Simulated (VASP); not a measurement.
**V: single point with PBEsol**

V:

```
V
1.0
     0.00000    2.55112    2.55112
     2.55112    0.00000    2.55112
     2.55112    2.55112    0.00000
V
2
Direct
  0.87500 0.87500 0.87500
  0.12500 0.12500 0.12500
```

This isn't the form of V at room conditions, which is bcc.

```yaml
Program: VASP 6.6.1
Task: single point
Functional: PBEsol
Potentials_or_basis: VASP PAW PBE potentials, release 64 (V_sv)
Cutoff: 500 eV
k_mesh: 14 × 14 × 14
Occupations: fermi-dirac, width 0.08 eV
Spin: no spin polarisation
```

```yaml
Pressure: 5.0 GPa
Band_gap_on_the_k_mesh: zero (bands 13 and 14 overlap by 1.22 eV)
```

Levels at points of the mesh, in eV from the Fermi level:
| k point | band 11 | band 12 | band 13 | band 14 | band 15 | band 16 |
| --- | --- | --- | --- | --- | --- | --- |
| (0.00, 0.00, 0.00) | -1.38 | -0.64 | -0.64 | -0.64 | 1.67 | 1.67 |
| (0.50, 0.00, 0.00) | -1.31 | -1.31 | -0.70 | -0.70 | 0.50 | 2.61 |
| (0.50, 0.50, 0.00) | -0.60 | -0.60 | 0.51 | 0.51 | 1.28 | 1.28 |

It took 32 s on 1 thread of Intel Xeon 8481C, on a shared host, peak memory 0.19 GiB.

Caveat: the cell stands under pressure; the PAW data sets were made with another functional, which shifts forces and pressure a little.
